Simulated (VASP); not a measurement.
# Ti3Al2 (Pm-3m) in VASP: single point with PBE

Aim: the single point of Ti3Al2 with PBE.

All numbers are computed with VASP 6.6.1; they aren't measurements. Logs are shortened: lines on timing, memory, paths and dates and some standing lists are left out, and cuts for length are marked.

**1. The cell of the first run**

The structure is cubic, space group Pm-3m (No. 221). The conventional cell has a = 4.678 Å, b = 4.678 Å, c = 4.678 Å, α = 90.00°, β = 90.00°, γ = 90.00°. Within 3.1 Å of Ti (site symmetry 4/mmm) lie 2 Al at 2.34 Å. Al (site symmetry m-3m) has 12 Ti at 3.31 Å and 8 Al at 4.05 Å within 4.4 Å. Al (site symmetry m-3m) has 6 Ti at 2.34 Å within 3.1 Å.

The cell was generated, and may not be a known phase.

**2. Single point, PBE, collinear spin**

Input file INCAR:

```
SYSTEM = Ti3Al2
PREC = Accurate
ENCUT = 550
EDIFF = 1E-6
ISMEAR = 0
SIGMA = 0.1
LREAL = .False.
LASPH = .True.
NELM = 300
ALGO = All
ISIF = 2
LWAVE = .False.
LCHARG = .False.
ISPIN = 2
MAGMOM = 1 1 1 0 0
LORBIT = 11
LMAXMIX = 4
GGA = PE
NBANDS = 33
GGA_COMPAT = .False.
ISEARCH = 1
KPAR = 4
```

Input file KPOINTS:

```
Automatic mesh
0
Gamma
  4 4 4
  0 0 0
```

Input file POSCAR:

```
Ti3Al2
1.0
    4.6778207443      0.0000000000      0.0000000000
    0.0000000000      4.6778207443      0.0000000000
    0.0000000000      0.0000000000      4.6778207443
Ti Al
3 2
Direct
    0.5000000000      0.0000000000      0.0000000000
    0.0000000000      0.5000000000      0.0000000000
    0.0000000000      0.0000000000      0.5000000000
    0.5000000000      0.5000000000      0.5000000000
    0.0000000000      0.0000000000      0.0000000000
```

Potentials or basis: VASP PAW PBE potentials, release 64 (Ti_sv, Al).

Command:

```bash
$ cat potpaw_PBE.64/Ti_sv/POTCAR potpaw_PBE.64/Al/POTCAR > POTCAR
$ mpirun -np 4 vasp_std > vasp.out
```

OUTCAR:

```text
SYSTEM = Ti3Al2
   PREC = Accurate
   ENCUT = 550
   EDIFF = 1E-6
   ISMEAR = 0
   LREAL = .False.
   LASPH = .True.
   NELM = 300
   ISIF = 2
   ISPIN = 2
   LORBIT = 11
   GGA = PE

 ion  position               nearest neighbor table
   1  0.500  0.000  0.000-   5 2.34   5 2.34
   2  0.000  0.500  0.000-   5 2.34   5 2.34
   3  0.000  0.000  0.500-   5 2.34   5 2.34
   4  0.500  0.500  0.500-
   5  0.000  0.000  0.000-   1 2.34   2 2.34   3 2.34   3 2.34   2 2.34   1 2.34

  LATTYP: Found a simple cubic cell.
 ALAT       =     4.6778207443

  Lattice vectors:

 A1 = (   4.6778207443,   0.0000000000,   0.0000000000)
 A2 = (   0.0000000000,   4.6778207443,   0.0000000000)
 A3 = (   0.0000000000,   0.0000000000,   4.6778207443)

Analysis of symmetry for initial positions (statically):
=====================================================================
 Subroutine PRICEL returns:
 Original cell was already a primitive cell.

 Routine SETGRP: Setting up the symmetry group for a
 simple cubic supercell.

 Subroutine GETGRP returns: Found 48 space group operations
 (whereof 48 operations were pure point group operations)
 out of a pool of 48 trial point group operations.

The static configuration has the point symmetry O_h .

Analysis of symmetry for dynamics (positions and initial velocities):
=====================================================================
 Subroutine PRICEL returns:
 Original cell was already a primitive cell.

 Routine SETGRP: Setting up the symmetry group for a
 simple cubic supercell.

 Subroutine GETGRP returns: Found 48 space group operations
 (whereof 48 operations were pure point group operations)
 out of a pool of 48 trial point group operations.

The dynamic configuration has the point symmetry O_h .

Analysis of structural, dynamic, and magnetic symmetry:
=====================================================================
 Subroutine PRICEL returns:
 Original cell was already a primitive cell.

 Routine SETGRP: Setting up the symmetry group for a
 simple cubic supercell.

 Subroutine GETGRP returns: Found 48 space group operations
 (whereof 48 operations were pure point group operations)
 out of a pool of 48 trial point group operations.

The overall configuration has the point symmetry O_h .

 Subroutine INISYM returns: Found 48 space group operations
 (whereof 48 operations are pure point group operations),
 and found     1 'primitive' translations

----------------------------------------------------------------------------------------

                                     Primitive cell

  volume of cell :     102.3601

  direct lattice vectors                    reciprocal lattice vectors
     4.677820744  0.000000000  0.000000000     0.213774759  0.000000000  0.000000000
     0.000000000  4.677820744  0.000000000     0.000000000  0.213774759  0.000000000
     0.000000000  0.000000000  4.677820744     0.000000000  0.000000000  0.213774759

  length of vectors
     4.677820744  4.677820744  4.677820744     0.213774759  0.213774759  0.213774759

  position of ions in fractional coordinates (direct lattice)
     0.500000000  0.000000000  0.000000000
     0.000000000  0.500000000  0.000000000
     0.000000000  0.000000000  0.500000000
     0.500000000  0.500000000  0.500000000
     0.000000000  0.000000000  0.000000000

  ion indices of the primitive-cell ions
   primitive index   ion index
                 1           1
                 2           2
                 3           3
                 4           4
                 5           5

----------------------------------------------------------------------------------------

 KPOINTS: Automatic mesh

Automatic generation of k-mesh.
 Grid dimensions read from file:
 generate k-points for:    4    4    4

 Generating k-lattice:

  Cartesian coordinates                     Fractional coordinates (reciprocal lattice)
     0.053443690  0.000000000  0.000000000     0.250000000  0.000000000  0.000000000
     0.000000000  0.053443690  0.000000000     0.000000000  0.250000000  0.000000000
     0.000000000  0.000000000  0.053443690     0.000000000  0.000000000  0.250000000

  Length of vectors
     0.053443690  0.053443690  0.053443690

  Shift w.r.t. Gamma in fractional coordinates (k-lattice)
     0.000000000  0.000000000  0.000000000

 Subroutine IBZKPT returns following result:
 ===========================================

 Found     10 irreducible k-points:

 Following reciprocal coordinates:
            Coordinates               Weight
  0.000000  0.000000  0.000000      1.000000
  0.250000  0.000000  0.000000      6.000000
  0.500000  0.000000  0.000000      3.000000
  0.250000  0.250000  0.000000     12.000000
  0.500000  0.250000  0.000000     12.000000
  0.500000  0.500000  0.000000      3.000000
  0.250000  0.250000  0.250000      8.000000
  0.500000  0.250000  0.250000     12.000000
  0.500000  0.500000  0.250000      6.000000
  0.500000  0.500000  0.500000      1.000000
   k-points           NKPTS =     10   k-points in BZ     NKDIM =     10   number of bands    NBANDS=     33
   number of dos      NEDOS =    301   number of ions     NIONS =      5
   total plane-waves  NPLWV =  46656
   dimension x,y,z NGX =    36 NGY =   36 NGZ =   36
   dimension x,y,z NGXF=    72 NGYF=   72 NGZF=   72
   ions per type =               3   2
   NGX,Y,Z   is equivalent  to a cutoff of  12.79, 12.79, 12.79 a.u.
   NGXF,Y,Z  is equivalent  to a cutoff of  25.59, 25.59, 25.59 a.u.
 SYSTEM =  Ti3Al2
   PREC   = accura    normal or accurate (medium, high low for compatibility)
   ISTART =      0    job   : 0-new  1-cont  2-samecut
   ICHARG =      2    charge: 1-file 2-atom 10-const
   ISPIN  =      2    spin polarized calculation?
   LNONCOLLINEAR =      F non collinear calculations
   LSORBIT =      F    spin-orbit coupling
   LASPH  =      T    aspherical Exc in radial PAW
   ENCUT  =  550.0 eV  40.42 Ry    6.36 a.u.   8.95  8.95  8.95*2*pi/ulx,y,z
   NELM   =    300;   NELMIN=  2; NELMDL= -5     # of ELM steps
   EDIFF  = 0.1E-05   stopping-criterion for ELM
   LREAL  =      F    real-space projection
   EDIFFG = 0.1E-04   stopping-criterion for IOM
   NSW    =      0    number of steps for IOM
   IBRION =     -1    ionic relax: 0-MD 1-quasi-New 2-CG
   NFREE  =      0    steps in history (QN), initial steepest desc. (CG)
   ISIF   =      2    stress and relaxation
   ISYM   =      2    0-nonsym 1-usesym 2-fastsym
   POTIM  = 0.5000    time-step for ionic-motion
   TEBEG  =    0.0;   TEEND  =   0.0 temperature during run
   PSTRESS=    0.0 pullay stress
   NELECT =      42.0000    total number of electrons
   NUPDOWN=      -1.0000    fix difference up-down
   EMIN   =  10.00;   EMAX   =-10.00  energy-range for DOS
   EFERMI =   0.00;   METHOD = LEGACY
   ISMEAR =     0;   SIGMA  =   0.10  broadening in eV -4-tet -1-fermi 0-gaus
   EFERMI_NEDOS =   21; number of points for ismear=-14 and -15
   IALGO  =     58    algorithm
   IMIX   =      4    mixing-type and parameters
     AMIX     =   0.40;   BMIX     =  1.00
     AMIX_MAG =   1.60;   BMIX_MAG =  1.00
  volume/ion in A,a.u.               =      20.47       138.15
  Fermi-wavevector in a.u.,A,eV,Ry     =   1.216506  2.298864 20.135092  1.479888
  Thomas-Fermi vector in A             =   2.351858
   LORBIT       =     11    0 simple, 1 ext, 2 COOP (PROOUT), +10 PAW based schemes
   GGA     = PE    functional components
   LHFCALC =     F    Hartree Fock is set to
   AEXX    =    0.0000 exact exchange contribution
   IVDW    =     0    specifies the selected vdW correction
   LEPSILON=     F    determine dielectric tensor
   LRPA    =     F    only Hartree local field effects (RPA)
 spin polarized calculation
 Gauss-broadening in eV      SIGMA  =   0.10
  energy-cutoff  :      550.00
  volume of cell :      102.36
 maximum number of plane-waves:      3016
 NGX is ok and might be reduce to    36

 number of electron      41.9999991 magnetization       0.0534169

 Free energy of the ion-electron system (eV)
  ---------------------------------------------------
  ext. energy  EPLUGINS =         0.00000000
  ---------------------------------------------------
  free energy    TOTEN  =       -27.98433046 eV

  energy without entropy =      -27.94775526  energy(sigma->0) =      -27.96604286

 E-fermi :   5.9255     XC(G=0): -10.0819

 val. band max:        5.9192267980   @ k =   0.5000   0.0000   0.0000
 cond. band min:       5.9390712061   @ k =   0.5000   0.0000   0.0000
 fundamental gap:      0.0198444081
 Fermi energy:         5.9255438923

 spin component 1

 k-point     1 :       0.0000    0.0000    0.0000
  band No.  band energies     occupation
      1     -51.1657      1.00000
      2     -51.1406      1.00000
      3     -51.1406      1.00000
      4     -27.4930      1.00000
      5     -27.4930      1.00000
      6     -27.4930      1.00000
[... 25 lines left out ...]
     32       9.8263      0.00000
     33       9.8921      0.00000

 k-point     2 :       0.2500    0.0000    0.0000
  band No.  band energies     occupation
      1     -51.1624      1.00000
      2     -51.1436      1.00000
      3     -51.1405      1.00000
      4     -27.4843      1.00000
      5     -27.4843      1.00000
      6     -27.4820      1.00000
[... 25 lines left out ...]
     32       8.7413      0.00000
     33      10.2491      0.00000
[... 250 lines left out ...]
     32       8.6513      0.00000
     33       9.9449      0.00000

 k-point    10 :       0.5000    0.5000    0.5000
  band No.  band energies     occupation
      1     -51.1484      1.00000
      2     -51.1484      1.00000
      3     -51.1484      1.00000
      4     -27.5115      1.00000
      5     -27.5115      1.00000
      6     -27.5115      1.00000
[... 25 lines left out ...]
     32       8.1815      0.00000
     33       9.6776      0.00000
 Fermi energy:         5.9255438923

 spin component 2

 k-point     1 :       0.0000    0.0000    0.0000
  band No.  band energies     occupation
      1     -51.1530      1.00000
      2     -51.1279      1.00000
      3     -51.1279      1.00000
      4     -27.4796      1.00000
      5     -27.4796      1.00000
      6     -27.4796      1.00000
[... 25 lines left out ...]
     32       9.8671      0.00000
     33       9.8921      0.00000

 k-point     2 :       0.2500    0.0000    0.0000
  band No.  band energies     occupation
      1     -51.1498      1.00000
      2     -51.1309      1.00000
      3     -51.1279      1.00000
      4     -27.4709      1.00000
      5     -27.4709      1.00000
      6     -27.4686      1.00000
[... 25 lines left out ...]
     32       8.7491      0.00000
     33      10.2515      0.00000
[... 250 lines left out ...]
     32       8.6559      0.00000
     33       9.9520      0.00000

 k-point    10 :       0.5000    0.5000    0.5000
  band No.  band energies     occupation
      1     -51.1357      1.00000
      2     -51.1357      1.00000
      3     -51.1357      1.00000
      4     -27.4977      1.00000
      5     -27.4977      1.00000
      6     -27.4977      1.00000
[... 25 lines left out ...]
     32       8.1853      0.00000
     33       9.6892      0.00000

------------------------ aborting loop because EDIFF is reached ----------------------------------------

  FORCE on cell =-STRESS in cart. coord.  units (eV):
  Direction    XX          YY          ZZ          XY          YZ          ZX
  --------------------------------------------------------------------------------------
  -------------------------------------------------------------------------------------
  Total        0.0610191      0.0610191      0.0610191     -0.0000000     -0.0000000     -0.0000000
  in kB        0.9550922      0.9550922      0.9550922     -0.0000000     -0.0000000     -0.0000000
  external PRESSURE =       0.9550922 kB  Pullay stress =       0.0000000 kB

 VOLUME and BASIS-vectors are now :
 -----------------------------------------------------------------------------
  energy-cutoff  :      550.00
  volume of cell :      102.36
      direct lattice vectors                 reciprocal lattice vectors
     4.677820744  0.000000000  0.000000000     0.213774759  0.000000000  0.000000000
     0.000000000  4.677820744  0.000000000     0.000000000  0.213774759  0.000000000
     0.000000000  0.000000000  4.677820744     0.000000000  0.000000000  0.213774759

 POSITION                                       TOTAL-FORCE (eV/Angst)
 -----------------------------------------------------------------------------------
      2.33891      0.00000      0.00000         0.000000      0.000000      0.000000
      0.00000      2.33891      0.00000         0.000000      0.000000      0.000000
      0.00000      0.00000      2.33891         0.000000      0.000000      0.000000
      2.33891      2.33891      2.33891         0.000000      0.000000      0.000000
      0.00000      0.00000      0.00000         0.000000      0.000000      0.000000
 -----------------------------------------------------------------------------------
    total drift:                                0.000000      0.000000     -0.000000

  FREE ENERGIE OF THE ION-ELECTRON SYSTEM (eV)
  ---------------------------------------------------
  free  energy   TOTEN  =       -27.9843304598 eV

  energy  without entropy=      -27.9477333986  energy(sigma->0) =      -27.96603193

 total charge

# of ion       s       p       d       tot
------------------------------------------
    1        2.185   6.105   1.892  10.182
    2        2.185   6.105   1.892  10.182
    3        2.185   6.105   1.892  10.182
    4        0.403   0.289   0.000   0.692
    5        0.543   0.563   0.000   1.106
--------------------------------------------------
tot          7.502  19.166   5.675  32.344

 magnetization (x)

# of ion       s       p       d       tot
------------------------------------------
    1        0.000   0.000   0.013   0.013
    2        0.000   0.000   0.013   0.013
    3        0.000   0.000   0.013   0.013
    4       -0.000  -0.001   0.000  -0.001
    5       -0.000   0.000   0.000  -0.000
--------------------------------------------------
tot         -0.000   0.000   0.038   0.038
```

Run time: 41 s. Hardware: 4 MPI ranks of Intel Xeon 6975P-C (Granite Rapids), shared host; peak memory 0.3 GiB.

What came out:

```yaml
Free_energy: -27.9843 eV
Pressure: 0.1 GPa
Net_moment: 0.05 μB per cell
Valence_electrons_inside_the_program's_atomic_spheres: Ti 10.18; Al 0.69, 1.11
```
